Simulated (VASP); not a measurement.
## Cu: relaxation of cell and atoms with LDA

The system is Cu.

```
Cu
1.0
    -1.39771    1.39771    1.39771
     1.39771   -1.39771    1.39771
     1.39771    1.39771   -1.39771
Cu
1
Direct
  0.00000 0.00000 0.00000
```

This isn't the form of Cu at room conditions, which is fcc.

- Program: VASP 6.6.1
- Task: relaxation of cell and atoms
- Functional: LDA
- Potentials or basis: VASP PAW LDA potentials, release 64 (Cu)
- Cutoff: 600 eV
- k mesh: 20 × 20 × 20
- Occupations: gaussian, width 0.1 eV
- Spin: no spin polarisation
- Dipole correction: no
- Further INCAR settings: ALGO = Normal; EDIFF = 1e-07; IBRION = 2; EDIFFG = -0.002; NSW = 100; ISIF = 3

```json
{
  "Relaxed volume": "10.98 Å³/atom",
  "Relaxed cell": "a = 2.425 Å, b = 2.425 Å, c = 2.425 Å, α = 109.47°, β = 109.47°, γ = 109.47°",
  "Space group after relaxing (to 0.1 Å)": "Im-3m (No. 229)",
  "Energy gained by relaxing": "0.2 meV/atom",
  "Ionic steps": "7",
  "Pressure after relaxing": "0.0 GPa",
  "Band gap on the k mesh": "zero (an odd number of electrons rules out a gap without spin polarisation)"
}
```

Step by step:
| step | energy change (eV) | largest force (eV/Å) | pressure (GPa) | volume (Å³) |
| --- | --- | --- | --- | --- |
| 1 | 0.0000 | 0.0000 | 0.92 | 10.92 |
| 2 | -0.0001 | 0.0000 | -0.71 | 11.02 |
| 3 | -0.0002 | 0.0000 | -0.07 | 10.98 |
| 4 | -0.0002 | 0.0000 | 0.06 | 10.97 |
| 5 | -0.0002 | 0.0000 | 0.04 | 10.98 |
| 6 | -0.0002 | 0.0000 | 0.03 | 10.98 |
| 7 | -0.0002 | 0.0000 | 0.02 | 10.98 |

Final structure:
```xyz
1
Lattice="-1.4000 1.4000 1.4000 1.4000 -1.4000 1.4000 1.4000 1.4000 -1.4000" Properties=species:S:1:pos:R:3 pbc="T T T"
Cu    1.4000   -1.4000    1.4000
```

Levels at points of the mesh, in eV from the Fermi level:
```tsv
k point	band 2	band 3	band 4	band 5	band 6	band 7	band 8	band 9
(0.00, 0.00, 0.00)	-3.41	-3.41	-3.41	-2.26	-2.26	25.83	25.83	25.83
(0.50, 0.00, 0.00)	-4.21	-2.31	-2.14	-1.44	-0.77	4.72	18.11	18.32
(0.50, 0.50, 0.50)	-5.10	-1.64	-1.64	-1.64	8.46	8.46	8.46	14.26
```

Wall time 76 s on 1 thread of Intel Xeon 8481C (shared host), peak memory 0.15 GiB.
